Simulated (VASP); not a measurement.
Crystal: Gd.

```
Gd
1.0
    -2.02500    2.02500    2.02500
     2.02500   -2.02500    2.02500
     2.02500    2.02500   -2.02500
Gd
1
Direct
  0.00000 0.00000 0.00000
```

This isn't the form of Gd at room conditions, which is hcp.

Base run:

- Program: VASP 6.6.1
- Functional: PBE
- Potentials or basis: VASP PAW PBE potentials, release 64 (Gd)
- Cutoff: 520 eV
- k mesh: 8 × 8 × 8
- Occupations: fermi-dirac, width 0.05 eV
- Spin: collinear spin, ferromagnetic start
- Starting moments: [14.0] μB
- Fixed moment: 14 μB

Its results: pressure 9.9 GPa; site moments Gd +11.16 μB.

**Question.** The run is repeated on the same cell with these changes: fixed moment from 14 μB to 7 μB; moments at the start from [14.0] to [7.0]. What comes out?

**Answer.** Pressure 0.4 GPa; site moments Gd +6.75 μB.

Caveats: the total moment is fixed, so each spin has its own Fermi level and the state may be an excited one; the cell stands under pressure (at least some runs).

Of two timed runs behind this (PBE single point), the shorter took 29 s of wall time and the longer 33 s, on one MPI rank of AMD EPYC 9R45 (Zen 5). Launch command: `mpirun -np 1 vasp_std > vasp.out`. The hosts were shared with other jobs, which can slow a run.
